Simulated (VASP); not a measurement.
Here is a VASP 6.6.1 calculation.

The input INCAR:

```
SYSTEM = OsI3
PREC     = Accurate       ! precision mode
ENCUT    = 520            ! plane-wave cutoff, eV
EDIFF    = 1E-6           ! SCF threshold, eV
ISMEAR   = 0              ! smearing method
SIGMA    = 0.05           ! smearing width, eV
LREAL    = .False.        ! projectors in reciprocal space
LASPH    = .True.         ! aspherical terms in the spheres
NELM     = 150            ! most SCF steps
ALGO     = Normal         ! electronic algorithm
ISIF     = 2              ! what is computed and relaxed
LWAVE    = .False.        ! write WAVECAR
LCHARG   = .False.        ! write CHGCAR
ISPIN    = 2              ! spin polarisation
MAGMOM   = 1.83 0 0 0     ! initial moments
LORBIT   = 11             ! projections on sites
LMAXMIX  = 4              ! l up to which the mixer works
LDAU     = .True.         ! DFT+U
LDAUTYPE = 2            
LDAUL    = 2 -1           ! shell
LDAUU    = 2 0            ! U, eV
LDAUJ    = 0 0          
LDAUPRINT= 1            
GGA      = PE             ! functional
NBANDS   = 26             ! bands
```

The input KPOINTS:

```
Automatic mesh
0
Gamma
  6 6 6
  0 0 0
```

Contents of POSCAR:

```
OsI3
1.0
    5.5525372398      0.0000000000      0.0000000000
    0.0000000000      5.5525372398      0.0000000000
    0.0000000000      0.0000000000      5.5525372398
Os I
1 3
Direct
    0.0000000000      0.0000000000      0.0000000000
    0.5000000000      0.0000000000      0.0000000000
    0.0000000000      0.0000000000      0.5000000000
    0.0000000000      0.5000000000      0.0000000000
```

Potentials or basis: VASP PAW PBE potentials, release 64 (Os, I).

The run is started by

```console
$ cat potpaw_PBE.64/Os/POTCAR potpaw_PBE.64/I/POTCAR > POTCAR
$ mpirun -np 1 vasp_std > vasp.out
```

(1) Estimate the site moments.

(2) Predict the pressure.

(3) Estimate the net moment.

## Answers

(1) Os +2.57; I +0.13 μB.

(2) 0.4 GPa.

(3) 3.09 μB per cell.

Timing: the PBE+U single point behind this (4 atoms in its input) needed 1.9 min of wall time on one MPI rank of Intel Xeon 6975P-C (Granite Rapids). The host was shared with other jobs, which can slow a run.
